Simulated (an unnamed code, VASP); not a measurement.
BiB: VASP beside the unnamed code

INCAR

```
PREC = Accurate
ENCUT = 420
EDIFF = 1E-6
ISMEAR = 0
SIGMA = 0.01
LREAL = False
LASPH = True
NELM = 120
ALGO = Normal
ISIF = 2
LWAVE = False
LCHARG = False
LDIPOL = True
IDIPOL = 3
DIPOL = 0.5 0.5 0.333
NBANDS = 16
GGA_COMPAT = False
NELMDL = -8
```

File KPOINTS:

```
regular mesh
0
Gamma
  6 6 1
```

File POSCAR:

```
BiB
1.0
    3.8548065784      0.0000000000      0.0000000000
   -1.9274032892      3.3383604235      0.0000000000
    0.0000000000      0.0000000000     24.6000000000
B Bi
1 1
Direct
    0.3333333333      0.6666666667      0.3235327614
    0.6666666667      0.3333333333      0.3431339053
```

Input for the unnamed code:

```yaml
crystal:
  lattice:
    - [3.8548065784, 0.0, 0.0]
    - [-1.9274032892, 3.3383604235, 0.0]
    - [0.0, 0.0, 24.6]
  atoms:
    - { symbol: B, position: [0.3333333333, 0.6666666667, 0.3235327614] }
    - { symbol: Bi, position: [0.6666666667, 0.3333333333, 0.3431339053] }
  periodic: [true, true, false]
kpoints:
  mp_grid: { grid: [6, 6, 1] }
hamiltonian:
  xc: lda
scf:
  occupations: { method: fixed }
output:
  optics:
    e_range: [0.5, 30]
    de: 0.2
    sigma: 0.25
    scissors: 2.5
    scheme: fermi_dirac
    bands: { spectra_wanted_up_to: 30 }
    kdotp_interpolation: "off"
```

Alike in both runs: task single point; functional LDA; k mesh 6 × 6 × 1; no spin polarisation.

|  | VASP | unnamed code |
| --- | --- | --- |
| version | VASP 6.6.1 | unnamed code |
| potentials or method | VASP PAW LDA potentials, release 64 (B, Bi_d) | plane waves, PAW |
| plane-wave cutoff (eV) | 420 | 420 |
| occupations | gaussian, width 0.01 eV | fixed |
| valence electrons in the cell | 18 | 18 |

|  | VASP | unnamed code | unnamed code less VASP |
| --- | --- | --- | --- |
| gap on the k mesh at the Fermi level (eV) | 0.50 | 0.51 | +0.004 |

LDA's correlation is that of Perdew and Zunger in VASP and of Perdew and Wang (1992) in the unnamed code.

Spin-orbit coupling is off throughout.

How long it took:

|  | VASP | unnamed code |
| --- | --- | --- |
| wall time | not given | 23 s |
| run on | 1 core | 2 threads |
| processor | Intel Xeon 8259CL | AMD EPYC 7R13 (Zen 3) |
| launch command | `mpirun -np 1 vasp_std > vasp.out` | `dft run input.yaml --threads 2 --pin off --max-ram 20275MiB --backend cpu --events-out ev --progress --plain --runs-dir out` |

Each run was timed once on a host shared with other jobs, which can slow it. A time includes anything else that the run computed. The unnamed code was a development build.
